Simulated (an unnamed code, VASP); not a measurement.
## Si in VASP and in the unnamed code

```xyz
2
Lattice="0.0000 2.7350 2.7350 2.7350 0.0000 2.7350 2.7350 2.7350 0.0000" Properties=species:S:1:pos:R:3 pbc="T T T"
Si    0.0000    0.0000    0.0000
Si    1.3675    1.3675    1.3675
```

Alike in both runs: task single point; functional PBE; k mesh 8 × 8 × 8; occupations gaussian, width 0.02 eV; no spin polarisation.

```csv
,VASP,unnamed code
version,VASP 6.6.1,unnamed code
potentials or method,"VASP PAW PBE potentials, release 64 (Si), cutoff 500 eV","scalar-relativistic, plane waves, PAW"
valence electrons in the cell,8,8
```

|  | VASP | unnamed code | unnamed code less VASP |
| --- | --- | --- | --- |
| gap on the k mesh at the Fermi level (eV) | 0.65 | 0.65 | -0.002 |
| least direct gap on the mesh (eV) | 2.56 | 2.55 | -0.005 |
| pressure (GPa) | -0.1 | 0.0 | +0.07 |

Cost of the runs:

- unnamed code: 2.8 s of wall time on 2 threads of an Arm Neoverse N1, started by `dft run input.yaml --threads 2 --pin off --max-ram 5120MiB --backend cpu --events-out ev --progress --plain --runs-dir out`.

Each run was timed once on a host shared with other jobs, which can slow it. A time includes anything else that the run computed. The unnamed code was a development build.
